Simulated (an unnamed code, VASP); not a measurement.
# Two plane-wave programs on SrTiO3

```
Sr Ti O
1.0
     3.93641    0.00000    0.00000
     0.00000    3.93641    0.00000
     0.00000    0.00000    3.93641
Sr Ti O
1 1 3
Direct
  0.00342 0.00000 0.00000
  0.51613 0.50000 0.50000
  0.97561 0.50000 0.50000
  0.47870 0.00000 0.50000
  0.47870 0.50000 0.00000
```

Change from the starting cell: mode 1 frozen in at -0.096 Å and mode 7 at +0.000 Å (largest displacements).

Alike in both runs: task single point; functional PBE; k mesh 8 × 8 × 8; occupations gaussian, width 0.05 eV; no spin polarisation.

```csv
,VASP,unnamed code
version,VASP 6.6.1,unnamed code
potentials or method,"VASP PAW PBE potentials, release 64 (Sr_sv, Ti_sv, O)","scalar-relativistic, plane waves, PAW"
plane-wave cutoff (eV),520,520
valence electrons in the cell,40,40
```

|  | VASP | unnamed code | unnamed code less VASP |
| --- | --- | --- | --- |
| gap on the k mesh at the Fermi level (eV) | 1.88 | 1.91 | +0.036 |
| least direct gap on the mesh (eV) | 2.45 | 2.47 | +0.021 |
| pressure (GPa) | 2.3 | 1.7 | -0.61 |
| traceless stress, the component that is largest in VASP (GPa) | 2.96 | 2.88 | -0.087 |
| rms of the force components (eV/Å) | 0.210 | 0.183 | -0.0263 |

Atom by atom the forces differ by 0.027 eV/Å (rms over components).

How long it took:

- unnamed code: 14 s of wall time on 2 threads of an Arm Neoverse N1, started by `dft run input.yaml --threads 2 --pin off --max-ram 4096MiB --backend cpu --events-out ev --progress --plain --runs-dir out`.

Each run was timed once on a host shared with other jobs, which can slow it. A run may also have computed things that aren't shown. The unnamed code was a development build.
